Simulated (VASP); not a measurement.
# Y (P6_3/mmc) in VASP: a series of runs

Y is run at these levels: PBE; tasks: single point.

All numbers are computed with VASP 6.6.1; they aren't measurements. Logs are shortened: lines on timing, memory, paths and dates and some standing lists are left out, and cuts for length are marked.

## Step 1: The cell of the first run

The structure is hexagonal, space group P6_3/mmc (No. 194). The conventional cell has a = 3.479 Å, b = 3.479 Å, c = 11.180 Å, α = 90.00°, β = 90.00°, γ = 120.00°. Within 4.5 Å of Y (site symmetry -3m) lie 12 Y at 3.44 to 3.48 Å. Y (site symmetry -6m2) has 12 Y at 3.44 to 3.48 Å within 4.5 Å.

## Step 2: Single point, PBE (29.29 Å³/atom)

INCAR

```
ALGO     = Normal         # electronic algorithm
EDIFF    = 1E-6           # SCF threshold, eV
ENCUT    = 520            # plane-wave cutoff, eV
GGA      = PE             # functional
ISIF     = 2              # what is computed and relaxed
ISMEAR   = -1             # smearing method
LASPH    = T              # aspherical terms in the spheres
LCHARG   = T              # write CHGCAR
LELF     = T              # ELF
LREAL    = F              # projectors in reciprocal space
LVHAR    = T            
LWAVE    = F              # write WAVECAR
NBANDS   = 30             # bands
NELM     = 80             # most SCF steps
PREC     = Accurate       # precision mode
SIGMA    = 0.08           # smearing width, eV
```

KPOINTS

```
k-points
0
Gamma
  10 10 3
```

POSCAR

```
Y
1.0
    3.4787162767      0.0000000000      0.0000000000
   -1.7393581383      3.0126566682      0.0000000000
    0.0000000000      0.0000000000     11.1799858700
Y
4
Direct
    0.0000000000      0.0000000000      0.0000000000
    0.0000000000      0.0000000000      0.5000000000
    0.3333333333      0.6666666667      0.2500000000
    0.6666666667      0.3333333333      0.7500000000
```

Potentials or basis: VASP PAW PBE potentials, release 64 (Y_sv).

Command:

```console
$ cat potpaw_PBE.64/Y_sv/POTCAR > POTCAR
$ mpirun -np 1 vasp_std > vasp.out
```

OUTCAR:

```text
EDIFF = 1E-6
   ENCUT = 520
   GGA = PE
   ISIF = 2
   ISMEAR = -1
   LASPH = T
   LREAL = F
   NELM = 80
   PREC = Accurate

 ion  position               nearest neighbor table
   1  0.000  0.000  0.000-   3 3.44   4 3.44   3 3.44   4 3.44   4 3.44   3 3.44
   2  0.000  0.000  0.500-   3 3.44   4 3.44   3 3.44   4 3.44   4 3.44   3 3.44
   3  0.333  0.667  0.250-   1 3.44   2 3.44   1 3.44   2 3.44   1 3.44   2 3.44
   4  0.667  0.333  0.750-   1 3.44   2 3.44   1 3.44   2 3.44   1 3.44   2 3.44

  LATTYP: Found a hexagonal cell.
 ALAT       =     3.4787162767
 C/A-ratio  =     3.2138251529

  Lattice vectors:

 A1 = (   3.4787162767,   0.0000000000,   0.0000000000)
 A2 = (  -1.7393581383,   3.0126566682,   0.0000000000)
 A3 = (   0.0000000000,   0.0000000000,  11.1799858700)

Analysis of symmetry for initial positions (statically):
=====================================================================
 Subroutine PRICEL returns:
 Original cell was already a primitive cell.

 Routine SETGRP: Setting up the symmetry group for a
 hexagonal supercell.

 Subroutine GETGRP returns: Found 24 space group operations
 (whereof 12 operations were pure point group operations)
 out of a pool of 24 trial point group operations.

The static configuration has the point symmetry D_3d.
 The point group associated with its full space group is D_6h.

Analysis of symmetry for dynamics (positions and initial velocities):
=====================================================================
 Subroutine PRICEL returns:
 Original cell was already a primitive cell.

 Routine SETGRP: Setting up the symmetry group for a
 hexagonal supercell.

 Subroutine GETGRP returns: Found 24 space group operations
 (whereof 12 operations were pure point group operations)
 out of a pool of 24 trial point group operations.

The dynamic configuration has the point symmetry D_3d.
 The point group associated with its full space group is D_6h.

 Subroutine INISYM returns: Found 24 space group operations
 (whereof 12 operations are pure point group operations),
 and found     1 'primitive' translations

----------------------------------------------------------------------------------------

                                     Primitive cell

[... 90 lines left out ...]
   LSORBIT =      F    spin-orbit coupling
   LASPH  =      T    aspherical Exc in radial PAW
   ENCUT  =  520.0 eV  38.22 Ry    6.18 a.u.   6.47  6.47 20.79*2*pi/ulx,y,z
   NELM   =     80;   NELMIN=  2; NELMDL= -5     # of ELM steps
   EDIFF  = 0.1E-05   stopping-criterion for ELM
   LREAL  =      F    real-space projection
   EDIFFG = 0.1E-04   stopping-criterion for IOM
   NSW    =      0    number of steps for IOM
   IBRION =     -1    ionic relax: 0-MD 1-quasi-New 2-CG
   NFREE  =      0    steps in history (QN), initial steepest desc. (CG)
   ISIF   =      2    stress and relaxation
   ISYM   =      2    0-nonsym 1-usesym 2-fastsym
   POTIM  = 0.5000    time-step for ionic-motion
   TEBEG  =    0.0;   TEEND  =   0.0 temperature during run
   PSTRESS=    0.0 pullay stress
   NELECT =      44.0000    total number of electrons
   NUPDOWN=      -1.0000    fix difference up-down
   EMIN   =  10.00;   EMAX   =-10.00  energy-range for DOS
   EFERMI =   0.00;   METHOD = LEGACY
   ISMEAR =    -1;   SIGMA  =   0.08  broadening in eV -4-tet -1-fermi 0-gaus
   EFERMI_NEDOS =   21; number of points for ismear=-14 and -15
   IALGO  =     38    algorithm
   IMIX   =      4    mixing-type and parameters
     AMIX     =   0.40;   BMIX     =  1.00
     AMIX_MAG =   1.60;   BMIX_MAG =  1.00
  volume/ion in A,a.u.               =      29.29       197.67
  Fermi-wavevector in a.u.,A,eV,Ry     =   1.181107  2.231968 18.980301  1.395013
  Thomas-Fermi vector in A             =   2.317386
   LORBIT       =      0    0 simple, 1 ext, 2 COOP (PROOUT), +10 PAW based schemes
   GGA     = PE    functional components
   LHFCALC =     F    Hartree Fock is set to
   AEXX    =    0.0000 exact exchange contribution
   IVDW    =     0    specifies the selected vdW correction
   LEPSILON=     F    determine dielectric tensor
   LRPA    =     F    only Hartree local field effects (RPA)
 non-spin polarized calculation
  energy-cutoff  :      520.00
  volume of cell :      117.17
 maximum number of plane-waves:      3186
 NGX is ok and might be reduce to    28

 number of electron      44.0000002 magnetization

 Free energy of the ion-electron system (eV)
  ---------------------------------------------------
  ext. energy  EPLUGINS =         0.00000000
  ---------------------------------------------------
  free energy    TOTEN  =       -25.59636651 eV

  energy without entropy =      -25.48371372  energy(sigma->0) =      -25.54004011

 E-fermi :   3.6169     XC(G=0):  -9.8757

 val. band max:        3.6138220757   @ k =   0.2000   0.0000   0.3333
 cond. band min:       3.6604020404   @ k =   0.2000   0.0000   0.3333
 fundamental gap:      0.0465799646
 Fermi energy:         3.6168561805

 k-point     1 :       0.0000    0.0000    0.0000
  band No.  band energies     occupation
      1     -38.8179      2.00000
      2     -38.7657      2.00000
      3     -38.7614      2.00000
      4     -38.7085      2.00000
      5     -19.2369      2.00000
      6     -18.8476      2.00000
[... 781 lines left out ...]
     29       5.7445      0.00000
     30       6.0906      0.00000

 [... further k-points ...]

------------------------ aborting loop because EDIFF is reached ----------------------------------------

  FORCE on cell =-STRESS in cart. coord.  units (eV):
  Direction    XX          YY          ZZ          XY          YZ          ZX
  --------------------------------------------------------------------------------------
  -------------------------------------------------------------------------------------
  Total        3.4244680      3.4244680      3.4295300      0.0000000     -0.0000000      0.0000000
  in kB       46.8267252     46.8267252     46.8959435      0.0000000     -0.0000000      0.0000000
  external PRESSURE =      46.8497980 kB  Pullay stress =       0.0000000 kB

 VOLUME and BASIS-vectors are now :
 -----------------------------------------------------------------------------
  energy-cutoff  :      520.00
  volume of cell :      117.17
      direct lattice vectors                 reciprocal lattice vectors
     3.478716277  0.000000000  0.000000000     0.287462363  0.165966472  0.000000000
    -1.739358138  3.012656668  0.000000000     0.000000000  0.331932945  0.000000000
     0.000000000  0.000000000 11.179985870     0.000000000  0.000000000  0.089445551

 POSITION                                       TOTAL-FORCE (eV/Angst)
 -----------------------------------------------------------------------------------
      0.00000      0.00000      0.00000        -0.000000      0.000000      0.000000
      0.00000      0.00000      5.58999        -0.000000      0.000000      0.000000
     -0.00000      2.00844      2.79500         0.000000      0.000000     -0.000000
      1.73936      1.00422      8.38499        -0.000000      0.000000      0.000000
 -----------------------------------------------------------------------------------
    total drift:                                0.000000     -0.000000      0.000000

  FREE ENERGIE OF THE ION-ELECTRON SYSTEM (eV)
  ---------------------------------------------------
  free  energy   TOTEN  =       -25.5963665081 eV

  energy  without entropy=      -25.4837137193  energy(sigma->0) =      -25.54004011
```

It took 2.1 min on 1 thread of AMD EPYC 9755, shared host; peak memory 0.25 GiB.

Results:

* Free energy: -25.5964 eV
* Pressure: 4.7 GPa
* Band gap on the k mesh: zero (bands 22 and 23 overlap by 1.21 eV)

Caveat: the cell stands under pressure.

## Step 3: Single point, PBE

This run uses another cell than the first one, of 32.55 Å³/atom.

INCAR

```
PREC = Accurate
ENCUT = 520
EDIFF = 1E-6
ISMEAR = -1
SIGMA = 0.08
LREAL = F
LASPH = T
NELM = 100
ALGO = Normal
ISIF = 2
LWAVE = F
LCHARG = F
GGA = PE
NBANDS = 30
```

KPOINTS

```
Automatic mesh
0
Gamma
  10 10 3
```

POSCAR

```
Y
1.0
    3.6047451316      0.0000000000      0.0000000000
   -1.8023725658      3.1218008582      0.0000000000
    0.0000000000      0.0000000000     11.5687819565
Y
4
Direct
    0.0000000000      0.0000000000      0.0000000000
    0.0000000000      0.0000000000      0.5000000000
    0.3333333333      0.6666666667      0.2500000000
    0.6666666667      0.3333333333      0.7500000000
```

Potentials or basis: VASP PAW PBE potentials, release 64 (Y_sv).

Command:

```console
$ cat potpaw_PBE.64/Y_sv/POTCAR > POTCAR
$ mpirun -np 1 vasp_std > vasp.out
```

Wall time 2.4 min (1 thread of AMD EPYC 9755, shared host); peak memory 0.26 GiB.

The run converged. Its results:

| Property | Result |
| --- | --- |
| Free energy | -25.7680 eV |
| Pressure | 0.0 GPa |
| Band gap on the k mesh | zero (bands 22 and 23 overlap by 1.09 eV) |

Levels at points of the mesh, in eV from the Fermi level:
```csv
k point,band 20,band 21,band 22,band 23,band 24,band 25
"(0.00, 0.00, 0.00)",-1.93,0.74,0.79,0.85,1.61,1.61
"(0.50, 0.00, 0.00)",-1.21,-0.54,-0.44,-0.30,0.39,0.79
```

## Step 4: Single point, PBE (32.55 Å³/atom)

This run uses another cell than the first one, of 32.55 Å³/atom.

INCAR

```
SYSTEM = Y
  ALGO = Normal
  EDIFF = 1E-6
  ENCUT = 520
  GGA = PE
  ISIF = 2
  ISMEAR = -1
  LASPH = .True.
  LCHARG = .False.
  LREAL = .False.
  LWAVE = .False.
  NBANDS = 30
  NELM = 100
  PREC = Accurate
  SIGMA = 0.08
```

KPOINTS

```
k-points
0
Gamma
  10 10 3
  0 0 0
```

POSCAR is that of step 3.

Command:

```console
$ cat potpaw_PBE.64/Y_sv/POTCAR > POTCAR
$ mpirun -np 1 vasp_std > vasp.out
```

It took 2 min on 1 thread of AMD EPYC 9755, shared host; peak memory 0.25 GiB.

It converged, with:

```yaml
Free_energy: -25.7680 eV
Pressure: 0.0 GPa
Band_gap_on_the_k_mesh: zero (bands 22 and 23 overlap by 1.09 eV)
```

Levels at points of the mesh, in eV from the Fermi level:
| k point | band 19 | band 20 | band 21 | band 22 | band 23 | band 24 | band 25 | band 26 |
| --- | --- | --- | --- | --- | --- | --- | --- | --- |
| (0.00, 0.00, 0.00) | -3.33 | -1.93 | 0.74 | 0.79 | 0.85 | 1.61 | 1.61 | 1.67 |
| (0.50, 0.00, 0.00) | -1.32 | -1.21 | -0.54 | -0.44 | -0.30 | 0.39 | 0.79 | 1.37 |

The gap in the log of VASP goes by the Fermi energy; the results here count the filled bands.